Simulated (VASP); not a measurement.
Input of a VASP 6.6.1 run:

POSCAR

```
GaN
1.0
    3.1806436013      0.0000000000      0.0000000000
   -1.5903218006      2.7545181591      0.0000000000
    0.0000000000      0.0000000000     24.6000000000
Ga N
1 1
Direct
    0.3333333333      0.6666666667      0.3333333333
    0.6666666667      0.3333333333      0.3333333333
```

Contents of INCAR.step1:

```
ALGO = Normal
DIPOL = 0.5 0.5 0.333
EDIFF = 1E-5
ENCUT = 520
GGA = PE
GGA_COMPAT = False
IDIPOL = 3
ISIF = 2
ISMEAR = 0
LASPH = True
LCHARG = False
LDIPOL = True
LREAL = False
LWAVE = True
NBANDS = 16
NELM = 120
NELMDL = -8
PREC = Accurate
SIGMA = 0.01
```

Contents of INCAR.step2:

```
AEXX = 0.4
ALGO = Normal
DIPOL = 0.5 0.5 0.333
EDIFF = 1E-6
ENCUT = 520
GGA = PE
GGA_COMPAT = False
HFSCREEN = 0.3
IDIPOL = 3
ISIF = 2
ISMEAR = 0
ISTART = 1
LASPH = True
LCHARG = False
LDIPOL = True
LHFCALC = True
LREAL = False
LWAVE = False
NBANDS = 16
NELM = 120
PREC = Accurate
PRECFOCK = Normal
SIGMA = 0.01
```

KPOINTS

```
k-points
0
Gamma
  6 6 1
```

Potentials or basis: VASP PAW PBE potentials, release 64 (Ga_d, N).

Launch:

```sh
$ cat potpaw_PBE.64/Ga_d/POTCAR potpaw_PBE.64/N/POTCAR > POTCAR
$ cp INCAR.step1 INCAR
$ mpirun -np 1 vasp_std > vasp.out
$ cp INCAR.step2 INCAR
$ mpirun -np 1 vasp_std > vasp.out
```

Question: Estimate the band gap on the k mesh.

Answer: 3.96 eV (least direct gap 4.17 eV).

Timing: the VASP run behind this (2 atoms in its input) took 13 min of wall time on one MPI rank of virtual AMD Turin. The host was shared with other jobs.
